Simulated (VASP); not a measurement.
Write the native input for VASP 6.6.1 that does the following.

```yaml
Task: single point
Functional: PBE
Potentials_or_basis: VASP PAW PBE potentials, release 64 (Mn_pv, O)
Cutoff: 600 eV
k_mesh: 8 × 8 × 8
Occupations: gaussian, width 0.05 eV
Spin: no spin polarisation
Dipole_correction: no
Further_INCAR_settings: ALGO = Normal; EDIFF = 1e-06; NBANDS = 16
```

The structure of MnO lies in POSCAR:

```
MnO
1.0
    0.0000000000      2.2229500000      2.2229500000
    2.2229500000      0.0000000000      2.2229500000
    2.2229500000      2.2229500000      0.0000000000
Mn O
1 1
Direct
    0.0000000000      0.0000000000      0.0000000000
    0.5000000000      0.5000000000      0.5000000000
```

One way to write it, as run:

INCAR

```
SYSTEM = MnO
ALGO     = Normal         ! electronic algorithm
EDIFF    = 1E-6           ! SCF threshold, eV
ENCUT    = 600            ! plane-wave cutoff, eV
GGA      = PE             ! functional
GGA_COMPAT= .FALSE.      
ISIF     = 2              ! what is computed and relaxed
ISMEAR   = 0              ! smearing method
LASPH    = .TRUE.         ! aspherical terms in the spheres
LCHARG   = .TRUE.         ! write CHGCAR
LELF     = .TRUE.         ! ELF
LREAL    = .FALSE.        ! projectors in reciprocal space
LVHAR    = .TRUE.       
LWAVE    = .FALSE.        ! write WAVECAR
NBANDS   = 16             ! bands
NELM     = 120            ! most SCF steps
PREC     = Accurate       ! precision mode
SIGMA    = 0.05           ! smearing width, eV
```

KPOINTS

```
k-points
0
G
  8 8 8
  0 0 0
```

Potentials or basis: VASP PAW PBE potentials, release 64 (Mn_pv, O).

Run with:

```bash
$ cat potpaw_PBE.64/Mn_pv/POTCAR potpaw_PBE.64/O/POTCAR > POTCAR
$ mpirun -np 1 vasp_std > vasp.out
```

Results of the run:

```yaml
Pressure: -34.2 GPa
```

Caveat: an odd number of electrons without spin polarisation forces a metal; a magnetic or distorted state may lie lower; the run has no spin polarisation.

Wall time 26 s on 1 thread of Intel(R) Xeon(R) Platinum 8375C CPU @ 2.90GHz (Ice Lake), on a shared host, peak memory 0.16 GiB.
